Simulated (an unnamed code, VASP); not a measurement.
# Two plane-wave programs on Co

POSCAR

```
Co
1.0
    2.4724009972      0.0000000000      0.0000000000
   -1.2362004986      2.1411620719      0.0000000000
    0.0000000000      0.0000000000      8.0326173625
Co
4
Direct
    0.3333333333      0.6666666667      0.1250000000
    0.6666666667      0.3333333333      0.3750000000
    0.3333333333      0.6666666667      0.6250000000
    0.6666666667      0.3333333333      0.8750000000
```

INCAR.step1

```
PREC = Accurate
ENCUT = 520
ISMEAR = 0
SIGMA = 0.05
LREAL = F
LASPH = T
NELM = 150
ISPIN = 2
MAGMOM = 1.5 1.5 1.5 1.5
LMAXMIX = 4
NBANDS = 30
GGA = PE
ALGO = Normal
EDIFF = 1E-4
LWAVE = T
LCHARG = F
```

The input INCAR.step2:

```
PREC = Accurate
ENCUT = 520
EDIFF = 1E-7
ISMEAR = 0
SIGMA = 0.05
LREAL = F
LASPH = T
NELM = 150
ALGO = Normal
ISIF = 2
LWAVE = F
LCHARG = F
ISPIN = 2
MAGMOM = 1.5 1.5 1.5 1.5
LORBIT = 11
LMAXMIX = 4
METAGGA = R2SCAN
LMIXTAU = T
NBANDS = 30
ISTART = 1
```

The input KPOINTS:

```
Automatic mesh
0
Gamma
  16 16 6
```

Input for the unnamed code:

```yaml
crystal:
  lattice:
    - [2.4724009972, 0.0, 0.0]
    - [-1.2362004986, 2.1411620719, 0.0]
    - [0.0, 0.0, 8.0326173625]
  atoms:
    - { symbol: Co, position: [0.3333333333, 0.6666666667, 0.125], spin: 1.5 }
    - { symbol: Co, position: [0.6666666667, 0.3333333333, 0.375], spin: 1.5 }
    - { symbol: Co, position: [0.3333333333, 0.6666666667, 0.625], spin: 1.5 }
    - { symbol: Co, position: [0.6666666667, 0.3333333333, 0.875], spin: 1.5 }
basis:
  ecutwfc: 500
  ecutrho_ratio: 4
kpoints:
  mp_grid: { grid: [16, 16, 6] }
hamiltonian:
  xc: r2scan
scf:
  occupations: { method: gaussian, width: 0.05 }
  lower_state_search: "off"
output:
  forces: true
  stress: true
  eigenvalues: true
  populations: true
magnetization:
  spin_polarized: true
```

Alike in both runs: task single point; functional r2SCAN; k mesh 16 × 16 × 6; occupations gaussian, width 0.05 eV; collinear spin.

|  | VASP | unnamed code |
| --- | --- | --- |
| version | VASP 6.6.1 | unnamed code |
| potentials or method | VASP PAW PBE potentials, release 64 (Co) | scalar-relativistic, plane waves, PAW |
| plane-wave cutoff (eV) | 520 | 500 |
| valence electrons in the cell | 36 | 68 |

The unnamed code gave:

```
gap on the k mesh at the Fermi level (eV)                     : none
pressure (GPa)                                                : 0.1
traceless stress, the component that is largest in VASP (GPa) : 0.08
net moment per atom (μB)                                      : 1.76
size of the moment on the site where the two differ most (μB) : 1.90
```

Question: Estimate VASP's values.

Answer: gap on the k mesh at the Fermi level (eV): none; pressure (GPa): 0.0; traceless stress, the component that is largest in VASP (GPa): -0.21; net moment per atom (μB): 1.75; size of the moment on the site where the two differ most (μB): 1.81.

VASP's potentials were made for PBE, not for r2SCAN. Site moments also hang on the region over which each program counts them. A gap of «none» marks a metal or a gap that the smearing closes. With one functional, cell and mesh, what is left measures potentials, basis and numerics. VASP's potentials hold 36 valence electrons a cell and the unnamed code's 68, so a difference there can come from the potentials and not from the codes. The unnamed code's warnings: stability check not made.

Cost of the runs:

- unnamed code: 66 s of wall time on 2 threads of an Arm Neoverse V1, started by `dft run input.yaml --threads 2 --pin off --max-ram 5120MiB --backend cpu --events-out ev --progress --plain --runs-dir out`.

Each time is that of a single run on a shared host, so it is rough. A time includes anything else that the run computed. The unnamed code was a development build.
